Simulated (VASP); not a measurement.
CdS, 4 atoms in the cell. It takes space group P6_3mc (No. 186, hexagonal). Conventional cell: a = 4.150 Å, b = 4.150 Å, c = 6.737 Å, α = 90.00°, β = 90.00°, γ = 120.00°. Within 3.3 Å of Cd (site symmetry 3m) lie 4 S at 2.53 to 2.54 Å. S (site symmetry 3m) has 4 Cd at 2.53 to 2.54 Å within 3.3 Å. 

- Program: VASP 6.6.1
- Task: single point
- Functional: r2SCAN
- Potentials or basis: VASP PAW PBE potentials, release 64 (Cd, S)
- Cutoff: 520 eV
- k mesh: 9 × 9 × 4
- Occupations: gaussian, width 0.05 eV
- Spin: no spin polarisation
- Dipole correction: no
- Further INCAR settings: ALGO = Normal; EDIFF = 1e-06; NBANDS = 26

Potentials or basis: VASP PAW PBE potentials, release 64 (Cd, S).

The run is started by

```bash
$ cat potpaw_PBE.64/Cd/POTCAR potpaw_PBE.64/S/POTCAR > POTCAR
$ cp INCAR.step1 INCAR
$ mpirun -np 1 vasp_std > vasp.out
$ cp INCAR.step2 INCAR
$ mpirun -np 1 vasp_std > vasp.out
```

Hardware: 1 thread of Intel(R) Xeon(R) 6975P-C (Granite Rapids) (shared host).

Q: Estimate the wall time of this run.

A: Wall time 2.6 min on 1 thread of Intel(R) Xeon(R) 6975P-C (Granite Rapids), with other jobs on the host, peak memory 0.27 GiB. Counts: k points 36.
